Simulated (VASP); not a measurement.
Here is a VASP 6.6.1 calculation.

The input INCAR:

```
SYSTEM = MnS
PREC     = Accurate       ! precision mode
ENCUT    = 500            ! plane-wave cutoff, eV
EDIFF    = 1E-7           ! SCF threshold, eV
ISMEAR   = 1              ! smearing method
SIGMA    = 0.0475         ! smearing width, eV
LREAL    = .FALSE.        ! projectors in reciprocal space
LASPH    = .TRUE.         ! aspherical terms in the spheres
NELM     = 200            ! most SCF steps
ALGO     = Normal         ! electronic algorithm
ISIF     = 3              ! what is computed and relaxed
LWAVE    = .FALSE.        ! write WAVECAR
LCHARG   = .FALSE.        ! write CHGCAR
ISPIN    = 2              ! spin polarisation
MAGMOM   = 4 0            ! initial moments
LORBIT   = 11             ! projections on sites
LMAXMIX  = 4              ! l up to which the mixer works
LDAU     = .TRUE.         ! DFT+U
LDAUTYPE = 2            
LDAUL    = 2 -1           ! shell
LDAUU    = 3 0            ! U, eV
LDAUJ    = 0 0          
LDAUPRINT= 1            
GGA      = PS             ! functional
IBRION   = 2              ! ionic algorithm
NSW      = 100            ! ionic steps
EDIFFG   = -0.005         ! ionic threshold
PSTRESS  = 100.0        
GGA_COMPAT= .FALSE.      
NELMIN   = 4
```

KPOINTS

```
Automatic mesh
0
G
  8 8 8
  0 0 0
```

Contents of POSCAR:

```
MnS
1.0
    0.0000000000      2.8000000000      2.8000000000
    2.8000000000      0.0000000000      2.8000000000
    2.8000000000      2.8000000000      0.0000000000
Mn S
1 1
Direct
    0.0000000000      0.0000000000      0.0000000000
    0.2500000000      0.2500000000      0.2500000000
```

Potentials or basis: VASP PAW PBE potentials, release 64 (Mn_pv, S).

The run is started by

```bash
$ cat potpaw_PBE.64/Mn_pv/POTCAR potpaw_PBE.64/S/POTCAR > POTCAR
$ mpirun -np 1 vasp_std > vasp.out
```

Problem. What does it give for the site moments?

Solution. Mn +4.48; S +0.06 μB.

Problem. What does it give for the space group after relaxing (to 0.1 Å)?

Solution. F-43m (No. 216).

Problem. Predict the band gap on the k mesh.

Solution. 0.12 eV (least direct gap 1.11 eV).

Problem. Predict the net moment.

Solution. 5.00 μB per cell.

Eigenvalues of the final occupation matrices:
```tsv
site	spin	trace	eigenvalues
site 1 d	1	4.65	0.93 0.93 0.93 0.93 0.93
site 1 d	2	0.28	0.02 0.02 0.08 0.08 0.08
```

Caveat: the cell is relaxed towards a set pressure, so the run minimises the enthalpy, not the energy; a cell with one magnetic atom can't hold antiferromagnetic order, which such compounds often take. A k mesh can miss the band edges.

The PBEsol+U cell relaxation behind this (2 atoms in its input) took 3.5 min (wall time) on one MPI rank of Intel Xeon (Emerald Rapids). The host was shared with other jobs, which can slow a run.
